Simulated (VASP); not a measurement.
# Rb3YN2: single point with PBE

The system is Rb3YN2.

```
CELL_PARAMETERS angstrom
7.04119 0.00000 0.00000
-3.52060 6.09785 0.00000
0.00000 0.00000 3.82701
ATOMIC_POSITIONS crystal
Rb 0.50000 0.00000 0.50000
Rb 0.50000 0.50000 0.50000
Rb 0.00000 0.50000 0.50000
Y 0.00000 0.00000 0.00000
N 0.33333 0.66667 0.00000
N 0.66667 0.33333 0.00000
```

The cell was generated, and may not be a known phase.

```yaml
Program: VASP 6.6.1
Task: single point
Functional: PBE
Potentials_or_basis: VASP PAW PBE potentials, release 64 (Rb_sv, Y_sv, N)
Cutoff: 600 eV
k_mesh: 3 × 3 × 4
Occupations: gaussian, width 0.1 eV
Spin: no spin polarisation
Dipole_correction: no
Further_INCAR_settings: ALGO = Normal; EDIFF = 1e-06; NBANDS = 33
```

- Pressure: 1.9 GPa
- Band gap on the k mesh: zero (bands 24 and 25 overlap by 0.49 eV)

Stress tensor (GPa, compression positive):
```
0.94 0.00 0.00
0.00 0.94 0.00
0.00 0.00 3.93
```

Levels at points of the mesh, in eV from the Fermi level:
```csv
k point,band 21,band 22,band 23,band 24,band 25,band 26,band 27,band 28
"(0.00, 0.00, 0.00)",-1.25,-0.69,0.07,0.07,0.36,0.37,1.13,1.13
"(0.00, 0.00, 0.50)",-0.86,0.00,0.00,0.36,0.36,0.40,0.42,0.76
```

Wall time 2.2 min on 1 thread of Intel(R) Xeon(R) Processor (Emerald Rapids) (shared host), peak memory 0.35 GiB.

Caveat: the k points lie up to 0.41 Å⁻¹ apart; semilocal functionals underestimate gaps, and a narrow one can read as zero.
